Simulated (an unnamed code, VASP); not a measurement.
## Two plane-wave programs on Lu2Si3P

```
Lu Si P
1.0
     4.44466    0.00000    0.00000
     0.00000    4.44466    0.00000
     0.00000    0.00000    5.97158
Lu Si P
2 3 1
Direct
  0.00000 0.50000 0.50000
  0.50000 0.00000 0.50000
  0.00000 0.00000 0.20086
  0.00000 0.00000 0.79914
  0.00000 0.00000 0.50000
  0.50000 0.50000 0.50000
```

Alike in both runs: task relaxation of cell and atoms; functional PBE; k mesh 4 × 4 × 4; occupations gaussian, width 0.1 eV; no spin polarisation.

```csv
,VASP,unnamed code
version,VASP 6.6.1,unnamed code
potentials or method,"VASP PAW PBE potentials, release 64 (Lu, Si, P), cutoff 600 eV","scalar-relativistic, plane waves, PAW"
valence electrons in the cell,67,67
```

VASP gave:

| Property | Result |
| --- | --- |
| gap on the k mesh at the Fermi level, each at its own relaxed structure (eV) | none |
| relaxed volume (Å³/atom) | 32.99 |
| relaxed cell length with the largest relative difference (Å) | 5.384 |

Task: What did the unnamed code give for the same quantities?

Result: gap on the k mesh at the Fermi level, each at its own relaxed structure (eV): none; relaxed volume (Å³/atom): 32.87; relaxed cell length with the largest relative difference (Å): 5.371.

A gap of «none» marks a metal or a gap that the smearing closes.

Neither program's run includes spin-orbit coupling. Noted on VASP's run: the volume moved by over 15 %.

Wall times: PBE cell relaxation in the unnamed code, 41 s on one thread. They ran on Intel Xeon 6975P-C (Granite Rapids). Each time covers all that its run computed. The hosts were shared with other jobs. The unnamed code was a development build.
